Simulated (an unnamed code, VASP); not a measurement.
Two plane-wave programs on Mg

POSCAR

```
Mg
1.0
    3.1852406981      0.0000000000      0.0000000000
   -1.5926203490      2.7584993617      0.0000000000
    0.0000000000      0.0000000000      5.2309806094
Mg
2
Direct
    0.3333333333      0.6666666667      0.7500000000
    0.6666666667      0.3333333333      0.2500000000
```

The input INCAR.step1:

```
SYSTEM = Mg
PREC = Accurate
ENCUT = 520
EDIFF = 1E-5
ISMEAR = 0
SIGMA = 0.05
LREAL = .False.
LASPH = .True.
NELM = 100
ALGO = Normal
ISIF = 2
LWAVE = .True.
NBANDS = 9
GGA = PE
```

File INCAR.step2:

```
SYSTEM = Mg
PREC = Accurate
ENCUT = 520
EDIFF = 1E-6
ISMEAR = 0
SIGMA = 0.05
LREAL = .False.
LASPH = .True.
NELM = 100
ALGO = Normal
ISIF = 2
LWAVE = .False.
LCHARG = .True.
GGA = PE
LHFCALC = .True.
HFSCREEN = 0.2079
PRECFOCK = Normal
LELF = .True.
LVHAR = .True.
NBANDS = 9
ISTART = 1
```

The input KPOINTS:

```
regular mesh
0
Gamma
  8 8 4
  0 0 0
```

Input for the unnamed code:

```yaml
crystal:
  lattice:
    - [3.1852406981, 0.0, 0.0]
    - [-1.592620349, 2.7584993617, 0.0]
    - [0.0, 0.0, 5.2309806094]
  atoms:
    - { symbol: Mg, position: [0.3333333333, 0.6666666667, 0.75] }
    - { symbol: Mg, position: [0.6666666667, 0.3333333333, 0.25] }
basis:
  ecutwfc: 420
  ecutrho_ratio: 4
kpoints:
  mp_grid: { grid: [8, 8, 4] }
hamiltonian:
  xc: hse06
scf:
  occupations: { method: gaussian, width: 0.05 }
output:
  forces: true
  stress: true
  eigenvalues: true
```

Alike in both runs: task single point; functional HSE06; k mesh 8 × 8 × 4; occupations gaussian, width 0.05 eV; no spin polarisation.

|  | VASP | unnamed code |
| --- | --- | --- |
| version | VASP 6.6.1 | unnamed code |
| potentials or method | VASP PAW PBE potentials, release 64 (Mg) | scalar-relativistic, plane waves, PAW |
| plane-wave cutoff (eV) | 520 | 420 |
| valence electrons in the cell | 4 | 20 |

The unnamed code gave:

```
gap on the k mesh at the Fermi level (eV) : none
pressure (GPa)                            : -0.2
```

**Question.** Estimate VASP's values.

**Answer.** gap on the k mesh at the Fermi level (eV): none; pressure (GPa): -0.4.

A gap of «none» marks a metal or a gap that the smearing closes. VASP's potentials hold 4 valence electrons a cell and the unnamed code's 20, so a difference there can come from the potentials and not from the codes. The unnamed code's warnings: filled band counts differ across k points, stress exchange threshold loose, stress scf threshold loose.
